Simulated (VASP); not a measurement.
Here is a VASP 6.6.1 calculation.

The input INCAR:

```
ALGO = Normal ; EDIFF = 1E-6
ENCUT = 400 ; GGA = PS
GGA_COMPAT = F ; ISIF = 2
ISMEAR = 0 ; LASPH = T
LCHARG = F ; LREAL = F
LWAVE = F ; NBANDS = 38
NELM = 120 ; PREC = Accurate
SIGMA = 0.01
```

File KPOINTS:

```
k-points
0
Gamma
  2 1 1
```

Contents of POSCAR:

```
NaI
1.0
    4.6222093100      0.0000000000      0.0000000000
    0.0000000000      8.5394032000      0.0000000000
    0.0000000000      0.0000000000      7.7983840000
Na I
4 4
Direct
    0.2444750820      0.2390485555      0.2679480774
    0.7774085419      0.2648249470      0.7248904388
    0.3097438701      0.7491926368      0.2946960550
    0.7065017573      0.7450107286      0.7461336862
    0.2383362427      0.0021115059      0.7377559248
    0.7520539999     -0.0168367738      0.2440114516
    0.2451373194      0.5118430290      0.7475678294
    0.7575650009      0.5032306005      0.2645654536
```

Potentials or basis: VASP PAW PBE potentials, release 64 (Na_pv, I).

Command:

```console
$ cat potpaw_PBE.64/Na_pv/POTCAR potpaw_PBE.64/I/POTCAR > POTCAR
$ mpirun -np 1 vasp_std > vasp.out
```

Estimate the band gap on the k mesh.

2.57 eV.

What does it give for the largest force?

0.504 eV/Å.

Estimate the pressure.

0.7 GPa.

Stress tensor (GPa, compression positive):
```
 0.98  0.23  0.01
 0.23  1.90  0.01
 0.01  0.01 -0.82
```

Caveat: the k points lie up to 0.81 Å⁻¹ apart; the PAW data sets were made with another functional, which shifts forces and pressure a little; spin-orbit coupling is left out, which moves the levels of the heavy elements.

Time and hardware: the PBEsol single point behind this (8 atoms in its input) needed 26 s (wall time) on one MPI rank of Intel Xeon Platinum 8259CL (Skylake/Cascade Lake). The host was shared with other jobs, which can slow a run.
